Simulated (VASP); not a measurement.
Ti3Zn, 4 atoms in the cell. It takes space group R-3m (No. 166, trigonal). The conventional cell has a = 5.724 Å, b = 5.724 Å, c = 6.825 Å, α = 90.00°, β = 90.00°, γ = 120.00°. Within 3.7 Å of Ti (site symmetry 2/m) lie 8 Ti at 2.81 to 2.86 Å and 4 Zn at 2.81 to 2.86 Å. Within 3.7 Å of Zn (site symmetry -3m) lie 12 Ti at 2.81 to 2.86 Å. 

```yaml
Program: VASP 6.6.1
Task: single point
Functional: LDA
Potentials_or_basis: VASP PAW LDA potentials, release 64 (Ti_sv, Zn)
Cutoff: 520 eV
k_mesh: 12 × 12 × 12
Occupations: gaussian, width 0.15 eV
Spin: no spin polarisation
Dipole_correction: no
Further_INCAR_settings: ALGO = Fast; EDIFF = 1e-06; NBANDS = 32
```

Potentials or basis: VASP PAW LDA potentials, release 64 (Ti_sv, Zn).

Run with:

```console
$ cat potpaw_LDA.64/Ti_sv/POTCAR potpaw_LDA.64/Zn/POTCAR > POTCAR
$ mpirun -np 1 vasp_std > vasp.out
```

Hardware: 1 thread of Intel(R) Xeon(R) 6975P-C (Granite Rapids), with other jobs on the host.

Q: Estimate the wall time of this run.

A: It took 7.2 min on 1 thread of Intel(R) Xeon(R) 6975P-C (Granite Rapids), with other jobs on the host, peak memory 0.4 GiB. Counts: scf iterations 36, k points 189.
